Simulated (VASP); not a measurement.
# SrO (I4/mmm) in VASP: single point with PBE

Aim: the single point of SrO with PBE.

All numbers are computed with VASP 6.6.1; they aren't measurements. Logs are shortened: lines on timing, memory, paths and dates and some standing lists are left out, and cuts for length are marked.

### Step 1. The cell of the first run

It takes space group I4/mmm (No. 139, tetragonal). Conventional cell: a = 3.686 Å, b = 3.686 Å, c = 5.187 Å, α = 90.00°, β = 90.00°, γ = 90.00°. Sr (site symmetry 4/mmm) has 6 O at 2.59 to 2.61 Å within 3.4 Å. Within 3.4 Å of O (site symmetry 4/mmm) lie 6 Sr at 2.59 to 2.61 Å.

### Step 2. Single point, PBE

File INCAR:

```
PREC     = Accurate       # precision mode
ENCUT    = 600            # plane-wave cutoff, eV
EDIFF    = 1E-6           # SCF threshold, eV
ISMEAR   = 0              # smearing method
SIGMA    = 0.02           # smearing width, eV
LREAL    = F              # projectors in reciprocal space
LASPH    = T              # aspherical terms in the spheres
NELM     = 120            # most SCF steps
ALGO     = Normal         # electronic algorithm
ISIF     = 2              # what is computed and relaxed
LWAVE    = F              # write WAVECAR
LCHARG   = F              # write CHGCAR
GGA      = PE             # functional
NBANDS   = 24             # bands
GGA_COMPAT= F
```

File KPOINTS:

```
regular mesh
0
Gamma
  6 6 6
```

File POSCAR:

```
SrO
1.0
    3.6856605868      0.0000000000      0.0000000000
    0.0000000000      3.6856605868      0.0000000000
    0.0000000000      0.0000000000      5.1866400757
Sr O
2 2
Direct
    0.0000000000      0.0000000000      0.0000000000
    0.5000000000      0.5000000000      0.5000000000
    0.5000000000      0.5000000000      0.0000000000
    0.0000000000      1.0000000000      0.5000000000
```

Potentials or basis: VASP PAW PBE potentials, release 64 (Sr_sv, O).

The run is started by

```
cat potpaw_PBE.64/Sr_sv/POTCAR potpaw_PBE.64/O/POTCAR > POTCAR
mpirun -np 1 vasp_std > vasp.out
```

OUTCAR:

```text
PREC = Accurate
   ENCUT = 600
   EDIFF = 1E-6
   ISMEAR = 0
   LREAL = F
   LASPH = T
   NELM = 120
   ISIF = 2
   GGA = PE

 ion  position               nearest neighbor table
   1  0.000  0.000  0.000-   4 2.59   4 2.59   3 2.61   3 2.61   3 2.61   3 2.61   2 3.68   2 3.68
                             2 3.68   2 3.68   2 3.68   2 3.68   2 3.68   2 3.68
   2  0.500  0.500  0.500-   3 2.59   3 2.59   4 2.61   4 2.61   4 2.61   4 2.61   1 3.68   1 3.68
                             1 3.68   1 3.68   1 3.68   1 3.68   1 3.68   1 3.68
   3  0.500  0.500  0.000-   2 2.59   2 2.59   1 2.61   1 2.61   1 2.61   1 2.61
   4  0.000  0.000  0.500-   1 2.59   1 2.59   2 2.61   2 2.61   2 2.61   2 2.61

  LATTYP: Found a simple tetragonal cell.
 ALAT       =     3.6856605868
 C/A-ratio  =     1.4072484304

  Lattice vectors:

 A1 = (   3.6856605868,   0.0000000000,   0.0000000000)
 A2 = (   0.0000000000,   3.6856605868,   0.0000000000)
 A3 = (   0.0000000000,   0.0000000000,   5.1866400757)

Analysis of symmetry for initial positions (statically):
=====================================================================
 Subroutine PRICEL returns following result:

  LATTYP: Found a body centered tetragonal cell.
 ALAT       =     3.6856605868
 C/A-ratio  =     1.4072484304

  Lattice vectors:

 A1 = (  -1.8428302934,  -1.8428302934,  -2.5933200378)
 A2 = (   1.8428302934,   1.8428302934,  -2.5933200379)
 A3 = (   1.8428302934,  -1.8428302934,   2.5933200378)

   2 primitive cells build up your supercell.

 Routine SETGRP: Setting up the symmetry group for a
 simple tetragonal supercell.

 Subroutine GETGRP returns: Found 16 space group operations
 (whereof 16 operations were pure point group operations)
 out of a pool of 16 trial point group operations.

The static configuration has the point symmetry D_4h.

Analysis of symmetry for dynamics (positions and initial velocities):
=====================================================================
 Subroutine PRICEL returns following result:

  LATTYP: Found a body centered tetragonal cell.
 ALAT       =     3.6856605868
 C/A-ratio  =     1.4072484304

  Lattice vectors:

 A1 = (  -1.8428302934,  -1.8428302934,  -2.5933200378)
 A2 = (   1.8428302934,   1.8428302934,  -2.5933200379)
 A3 = (   1.8428302934,  -1.8428302934,   2.5933200378)

   2 primitive cells build up your supercell.

 Routine SETGRP: Setting up the symmetry group for a
[... 105 lines left out ...]
   NELM   =    120;   NELMIN=  2; NELMDL= -5     # of ELM steps
   EDIFF  = 0.1E-05   stopping-criterion for ELM
   LREAL  =      F    real-space projection
   EDIFFG = 0.1E-04   stopping-criterion for IOM
   NSW    =      0    number of steps for IOM
   IBRION =     -1    ionic relax: 0-MD 1-quasi-New 2-CG
   NFREE  =      0    steps in history (QN), initial steepest desc. (CG)
   ISIF   =      2    stress and relaxation
   ISYM   =      2    0-nonsym 1-usesym 2-fastsym
   POTIM  = 0.5000    time-step for ionic-motion
   TEBEG  =    0.0;   TEEND  =   0.0 temperature during run
   PSTRESS=    0.0 pullay stress
   NELECT =      32.0000    total number of electrons
   NUPDOWN=      -1.0000    fix difference up-down
   EMIN   =  10.00;   EMAX   =-10.00  energy-range for DOS
   EFERMI =   0.00;   METHOD = LEGACY
   ISMEAR =     0;   SIGMA  =   0.02  broadening in eV -4-tet -1-fermi 0-gaus
   EFERMI_NEDOS =   21; number of points for ismear=-14 and -15
   IALGO  =     38    algorithm
   IMIX   =      4    mixing-type and parameters
     AMIX     =   0.40;   BMIX     =  1.00
     AMIX_MAG =   1.60;   BMIX_MAG =  1.00
  volume/ion in A,a.u.               =      17.61       118.86
  Fermi-wavevector in a.u.,A,eV,Ry     =   1.258402  2.378034 21.545837  1.583574
  Thomas-Fermi vector in A             =   2.392013
   LORBIT       =      0    0 simple, 1 ext, 2 COOP (PROOUT), +10 PAW based schemes
   GGA     = PE    functional components
   LHFCALC =     F    Hartree Fock is set to
   AEXX    =    0.0000 exact exchange contribution
   IVDW    =     0    specifies the selected vdW correction
   LEPSILON=     F    determine dielectric tensor
   LRPA    =     F    only Hartree local field effects (RPA)
 non-spin polarized calculation
 Gauss-broadening in eV      SIGMA  =   0.02
  energy-cutoff  :      600.00
  volume of cell :       70.46
 maximum number of plane-waves:      2397
 NGX is ok and might be reduce to    30

 number of electron      31.9999987 magnetization

 Free energy of the ion-electron system (eV)
  ---------------------------------------------------
  ext. energy  EPLUGINS =         0.00000000
  ---------------------------------------------------
  free energy    TOTEN  =       -24.11300119 eV

  energy without entropy =      -24.11300119  energy(sigma->0) =      -24.11300119

 E-fermi :   1.6621     XC(G=0):  -9.8585

 val. band max:        1.5072086774   @ k =   0.0000   0.0000   0.0000
 cond. band min:       4.7680603359   @ k =   0.0000   0.0000   0.0000
 fundamental gap:      3.2608516585
 Fermi energy:         1.6621365778

 k-point     1 :       0.0000    0.0000    0.0000
  band No.  band energies     occupation
      1     -31.0201      2.00000
      2     -30.8666      2.00000
      3     -13.5482      2.00000
      4     -13.5442      2.00000
      5     -13.5077      2.00000
      6     -13.0249      2.00000
[... 637 lines left out ...]
     23      10.4555      0.00000
     24      10.4555      0.00000

 [... further k-points ...]

------------------------ aborting loop because EDIFF is reached ----------------------------------------

  FORCE on cell =-STRESS in cart. coord.  units (eV):
  Direction    XX          YY          ZZ          XY          YZ          ZX
  --------------------------------------------------------------------------------------
  -------------------------------------------------------------------------------------
  Total       -0.0991162     -0.0991162      0.1547063      0.0000000      0.0000000      0.0000000
  in kB       -2.2539205     -2.2539205      3.5180488      0.0000000      0.0000000      0.0000000
  external PRESSURE =      -0.3299307 kB  Pullay stress =       0.0000000 kB

 VOLUME and BASIS-vectors are now :
 -----------------------------------------------------------------------------
  energy-cutoff  :      600.00
  volume of cell :       70.46
      direct lattice vectors                 reciprocal lattice vectors
     3.685660587  0.000000000  0.000000000     0.271321782  0.000000000  0.000000000
     0.000000000  3.685660587  0.000000000     0.000000000  0.271321782  0.000000000
     0.000000000  0.000000000  5.186640076     0.000000000  0.000000000  0.192803045

 POSITION                                       TOTAL-FORCE (eV/Angst)
 -----------------------------------------------------------------------------------
      0.00000      0.00000      0.00000         0.000000      0.000000      0.000000
      1.84283      1.84283      2.59332        -0.000000     -0.000000     -0.000000
      1.84283      1.84283      0.00000         0.000000      0.000000      0.000000
      0.00000      0.00000      2.59332         0.000000      0.000000      0.000000
 -----------------------------------------------------------------------------------
    total drift:                                0.000000      0.000000     -0.000000

  FREE ENERGIE OF THE ION-ELECTRON SYSTEM (eV)
  ---------------------------------------------------
  free  energy   TOTEN  =       -24.1130011931 eV

  energy  without entropy=      -24.1130011931  energy(sigma->0) =      -24.11300119
```

It took 74 s on 1 thread of AMD EPYC (Zen 4), shared host; peak memory 0.2 GiB.

Results:

- Free energy: -24.1130 eV
- Pressure: 0.0 GPa
- Band gap on the k mesh: 3.26 eV

A k mesh can miss the band edges.
